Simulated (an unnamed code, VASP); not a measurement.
**SiBi in VASP and in the unnamed code**

Contents of INCAR:

```
PREC = Accurate
ENCUT = 600
EDIFF = 1E-6
ISMEAR = 0
SIGMA = 0.1
LREAL = False
LASPH = True
NELM = 100
ALGO = Normal
ISIF = 3
LWAVE = False
LCHARG = False
GGA = PE
IBRION = 2
NSW = 90
EDIFFG = -0.04
```

Contents of KPOINTS:

```
regular mesh
0
Gamma
  6 6 6
```

File POSCAR:

```
SiBi
1.0
    1.9107882900      1.1031941300      4.3557080900
   -1.9107882900      1.1031941300      4.3557080900
    0.0000000000     -2.2063882700      4.3557080900
Si Bi
1 1
Direct
    0.5000000000      0.5000000000      0.5000000000
    0.0000000000      0.0000000000      0.0000000000
```

Input for the unnamed code:

```yaml
crystal:
  lattice:
    - [1.91078829, 1.10319413, 4.35570809]
    - [-1.91078829, 1.10319413, 4.35570809]
    - [0.0, -2.20638827, 4.35570809]
  atoms:
    - { symbol: Si, position: [0.5, 0.5, 0.5] }
    - { symbol: Bi, position: [0.0, 0.0, 0.0] }
basis:
  ecutwfc: 420
kpoints:
  mp_grid: { grid: [6, 6, 6] }
hamiltonian:
  xc: pbe
scf:
  occupations: { method: gaussian, width: 0.1 }
  lower_state_search: "off"
output:
  forces: true
  stress: true
  eigenvalues: true
relax:
  adjacent_minimum: "off"
  f_tol: 0.04
  max_steps: 70
  cell: { stress_tol: 0.4 }
```

Alike in both runs: task relaxation of cell and atoms; functional PBE; k mesh 6 × 6 × 6; occupations gaussian, width 0.1 eV; no spin polarisation.

|  | VASP | unnamed code |
| --- | --- | --- |
| version | VASP 6.6.1 | unnamed code |
| potentials or method | VASP PAW PBE potentials, release 64 (Si, Bi_d) | scalar-relativistic, plane waves, PAW |
| plane-wave cutoff (eV) | 600 | 420 |
| valence electrons in the cell | 19 | 19 |

|  | VASP | unnamed code | unnamed code less VASP |
| --- | --- | --- | --- |
| gap on the k mesh at the Fermi level, each at its own relaxed structure (eV) | none | none | - |
| relaxed volume (Å³/atom) | 25.24 | 25.19 | -0.053 |
| relaxed length of the cell vector where the two differ most in proportion (Å) | 4.154 | 4.153 | -0.0005 |

A gap of «none» marks a metal or a gap that the smearing closes.

Spin-orbit coupling is off throughout.

Cost of the runs:

- unnamed code: 27 s of wall time on 1 thread of an Arm Neoverse N1, started by `dft run input.yaml --threads 1 --pin off --max-ram 2560MiB --backend cpu --events-out ev --progress --plain --runs-dir out`.

Each run was timed once on a host shared with other jobs, which can slow it. The unnamed code's time covers its whole relaxation, of 8 steps. The unnamed code was a development build. These times show the scale of the cost.
